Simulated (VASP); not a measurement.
# AlH3 (P4mm) in VASP: single point with PBE

Aim: the single point of AlH3 with PBE.

Everything below comes from runs of VASP 6.6.1. Logs are shortened: lines on timing, memory, paths and dates and some standing lists are left out, and cuts for length are marked.

## Step 1: The cell of the first run

Symmetry: P4mm, No. 99, tetragonal system. The conventional cell has a = 2.638 Å, b = 2.638 Å, c = 5.551 Å, α = 90.00°, β = 90.00°, γ = 90.00°. Al (site symmetry 4mm) has 4 H at 1.32 Å within 1.8 Å. Within 3.5 Å of H (site symmetry 4mm) lie 12 H at 2.64 to 3.34 Å and 4 Al at 3.13 Å. Within 1.8 Å of H (site symmetry 2mm) lie 2 Al at 1.32 Å.

## Step 2: Single point, PBE

Contents of INCAR:

```
ALGO = Normal ; EDIFF = 1E-6
ENCUT = 520 ; GGA = PE
ISIF = 2 ; ISMEAR = 0
LASPH = True ; LCHARG = False
LREAL = False ; LWAVE = False
NBANDS = 11 ; NELM = 80
PREC = Accurate ; SIGMA = 0.1
```

Contents of KPOINTS:

```
k-points
0
Gamma
  6 6 4
```

Contents of POSCAR:

```
AlH3
1.0
    2.6383963200      0.0000000000      0.0000000000
    0.0000000000      2.6383963200      0.0000000000
    0.0000000000      0.0000000000      5.5512294000
Al H
1 3
Direct
    0.5000000000      0.5000000000      0.5413976700
    0.0000000000      0.0000000000      0.9949400400
    0.5000000000      0.0000000000      0.5485339100
    0.0000000000      0.5000000000      0.5485339100
```

Potentials or basis: VASP PAW PBE potentials, release 64 (Al, H).

Launch:

```bash
$ cat potpaw_PBE.64/Al/POTCAR potpaw_PBE.64/H/POTCAR > POTCAR
$ mpirun -np 1 vasp_std > vasp.out
```

OUTCAR:

```text
EDIFF = 1E-6
   ENCUT = 520
   GGA = PE
   ISIF = 2
   ISMEAR = 0
   LASPH = True
   LREAL = False
   NELM = 80
   PREC = Accurate

 ion  position               nearest neighbor table
   1  0.500  0.500  0.541-   3 1.32   4 1.32   3 1.32   4 1.32
   2  0.000  0.000  0.995-
   3  0.500  0.000  0.549-   1 1.32   1 1.32
   4  0.000  0.500  0.549-   1 1.32   1 1.32

  LATTYP: Found a simple tetragonal cell.
 ALAT       =     2.6383963200
 C/A-ratio  =     2.1040165035

  Lattice vectors:

 A1 = (   2.6383963200,   0.0000000000,   0.0000000000)
 A2 = (   0.0000000000,   2.6383963200,   0.0000000000)
 A3 = (   0.0000000000,   0.0000000000,   5.5512294000)

Analysis of symmetry for initial positions (statically):
=====================================================================
 Subroutine PRICEL returns:
 Original cell was already a primitive cell.

 Routine SETGRP: Setting up the symmetry group for a
 simple tetragonal supercell.

 Subroutine GETGRP returns: Found  8 space group operations
 (whereof  8 operations were pure point group operations)
 out of a pool of 16 trial point group operations.

The static configuration has the point symmetry C_4v.

Analysis of symmetry for dynamics (positions and initial velocities):
=====================================================================
 Subroutine PRICEL returns:
 Original cell was already a primitive cell.

 Routine SETGRP: Setting up the symmetry group for a
 simple tetragonal supercell.

 Subroutine GETGRP returns: Found  8 space group operations
 (whereof  8 operations were pure point group operations)
 out of a pool of 16 trial point group operations.

The dynamic configuration has the point symmetry C_4v.

 Subroutine INISYM returns: Found  8 space group operations
 (whereof  8 operations are pure point group operations),
 and found     1 'primitive' translations

----------------------------------------------------------------------------------------

                                     Primitive cell

  volume of cell :      38.6429

  direct lattice vectors                    reciprocal lattice vectors
     2.638396320  0.000000000  0.000000000     0.379018115  0.000000000  0.000000000
     0.000000000  2.638396320  0.000000000     0.000000000  0.379018115  0.000000000
     0.000000000  0.000000000  5.551229400     0.000000000  0.000000000  0.180140277

  length of vectors
     2.638396320  2.638396320  5.551229400     0.379018115  0.379018115  0.180140277
[... 90 lines left out ...]
   NFREE  =      0    steps in history (QN), initial steepest desc. (CG)
   ISIF   =      2    stress and relaxation
   ISYM   =      2    0-nonsym 1-usesym 2-fastsym
   POTIM  = 0.5000    time-step for ionic-motion
   TEBEG  =    0.0;   TEEND  =   0.0 temperature during run
   PSTRESS=    0.0 pullay stress
   NELECT =       6.0000    total number of electrons
   NUPDOWN=      -1.0000    fix difference up-down
   EMIN   =  10.00;   EMAX   =-10.00  energy-range for DOS
   EFERMI =   0.00;   METHOD = LEGACY
   ISMEAR =     0;   SIGMA  =   0.10  broadening in eV -4-tet -1-fermi 0-gaus
   EFERMI_NEDOS =   21; number of points for ismear=-14 and -15
   IALGO  =     38    algorithm
   IMIX   =      4    mixing-type and parameters
     AMIX     =   0.40;   BMIX     =  1.00
     AMIX_MAG =   1.60;   BMIX_MAG =  1.00
  volume/ion in A,a.u.               =       9.66        65.19
  Fermi-wavevector in a.u.,A,eV,Ry     =   0.879904  1.662778 10.534063  0.774232
  Thomas-Fermi vector in A             =   2.000192
   LORBIT       =      0    0 simple, 1 ext, 2 COOP (PROOUT), +10 PAW based schemes
   GGA     = PE    functional components
   LHFCALC =     F    Hartree Fock is set to
   AEXX    =    0.0000 exact exchange contribution
   IVDW    =     0    specifies the selected vdW correction
   LEPSILON=     F    determine dielectric tensor
   LRPA    =     F    only Hartree local field effects (RPA)
 non-spin polarized calculation
 Gauss-broadening in eV      SIGMA  =   0.10
  energy-cutoff  :      520.00
  volume of cell :       38.64
 maximum number of plane-waves:      1056
 NGX is ok and might be reduce to    20
   NGX =  9   NGY =  9   NGZ = 21

 number of electron       5.9999997 magnetization

 Free energy of the ion-electron system (eV)
  ---------------------------------------------------
  ext. energy  EPLUGINS =         0.00000000
  ---------------------------------------------------
  free energy    TOTEN  =        -7.24942034 eV

  energy without entropy =       -7.24630487  energy(sigma->0) =       -7.24786261

 E-fermi :   2.2363     XC(G=0):  -8.1362

 val. band max:        2.1786764146   @ k =   0.5000   0.1667   0.0000
 cond. band min:       2.2480813107   @ k =   0.3333   0.3333   0.0000
 fundamental gap:      0.0694048960
 Fermi energy:         2.2363452220

 k-point     1 :       0.0000    0.0000    0.0000
  band No.  band energies     occupation
      1     -12.1072      2.00000
      2      -1.2996      2.00000
      3      -1.1357      2.00000
      4      -0.0725      2.00000
      5       9.4248      0.00000
      6      10.7457      0.00000
      7      10.7457      0.00000
      8      13.9260      0.00000
      9      18.1651      0.00000
     10      19.0020      0.00000
     11      19.0020      0.00000
[... 309 lines left out ...]
 k-point    24 :       0.5000    0.0000    0.5000
  band No.  band energies     occupation
      1      -7.6875      2.00000
      2      -7.5180      2.00000
      3       1.2742      2.00000
      4       3.4951      0.00000
      5       7.4693      0.00000
      6       8.4136      0.00000
      7      10.8771      0.00000
      8      11.4694      0.00000
      9      14.8690      0.00000
     10      15.0436      0.00000
     11      16.0175      0.00000

 [... further k-points ...]
[... 5 lines left out ...]
  --------------------------------------------------------------------------------------
  -------------------------------------------------------------------------------------
  Total       16.3427234     16.3427234     -3.4554128      0.0000000     -0.0000000      0.0000000
  in kB      677.5881059    677.5881059   -143.2653882      0.0000000     -0.0000000      0.0000000
  external PRESSURE =     403.9702746 kB  Pullay stress =       0.0000000 kB

 VOLUME and BASIS-vectors are now :
 -----------------------------------------------------------------------------
  energy-cutoff  :      520.00
  volume of cell :       38.64
      direct lattice vectors                 reciprocal lattice vectors
     2.638396320  0.000000000  0.000000000     0.379018115  0.000000000  0.000000000
     0.000000000  2.638396320  0.000000000     0.000000000  0.379018115  0.000000000
     0.000000000  0.000000000  5.551229400     0.000000000  0.000000000  0.180140277

 POSITION                                       TOTAL-FORCE (eV/Angst)
 -----------------------------------------------------------------------------------
      1.31920      1.31920      3.00542         0.000000     -0.000000     -0.024095
      0.00000      0.00000      5.52314         0.000000     -0.000000     -0.275712
      1.31920      0.00000      3.04504         0.000000      0.000000      0.149903
      0.00000      1.31920      3.04504         0.000000      0.000000      0.149903
 -----------------------------------------------------------------------------------
    total drift:                               -0.000000     -0.000000      0.000143

  FREE ENERGIE OF THE ION-ELECTRON SYSTEM (eV)
  ---------------------------------------------------
  free  energy   TOTEN  =        -7.2494203368 eV

  energy  without entropy=       -7.2463048741  energy(sigma->0) =       -7.24786261
```

stdout:

```text
POSCAR found type information on POSCAR AlH
 POSCAR found :  2 types and       4 ions
 scaLAPACK will be used
 LDA part: xc-table for (Slater+PW92), standard interpolation
 POSCAR, INCAR and KPOINTS ok, starting setup
 FFT: planning ... GRIDC
 FFT: planning ... GRID_SOFT
 FFT: planning ... GRID
 WAVECAR not read
 entering main loop
```

It took 15 s on 1 thread of AMD EPYC 7R13, shared host; peak memory 0.11 GiB.

What came out:

| Quantity | Value |
| --- | --- |
| Free energy | -7.2494 eV |
| Pressure | 40.4 GPa |
| Largest force | 0.276 eV/Å |
| Band gap on the k mesh | zero (band 3 reaches 2.98 eV, above the bottom of band 4 at -0.07 eV) |

Forces on the atoms (eV/Å):
```
Al   0.000  0.000 -0.024
H    0.000  0.000 -0.276
H    0.000  0.000  0.150
H    0.000  0.000  0.150
```

Levels at points of the mesh, in eV from the Fermi level:
```
           k point  band 1  band 2  band 3  band 4  band 5  band 6  band 7  band 8
(0.00, 0.00, 0.00)  -14.34   -3.54   -3.37   -2.31    7.19    8.51    8.51   11.69
(0.50, 0.00, 0.00)   -9.93   -9.77   -0.43    1.95    3.28    4.28   10.60   11.31
(0.50, 0.50, 0.00)   -7.87   -7.87    0.31    1.56    2.44    6.54    6.95    6.95
(0.00, 0.00, 0.50)  -14.33   -4.64   -3.54    0.78    3.46    8.53    8.53   13.66
(0.50, 0.00, 0.50)   -9.92   -9.75   -0.96    1.26    5.23    6.18    8.64    9.23
(0.50, 0.50, 0.50)   -7.86   -7.86    0.74    1.65    1.70    6.04    6.31    6.31
```

Caveat: the k points lie up to 0.40 Å⁻¹ apart.
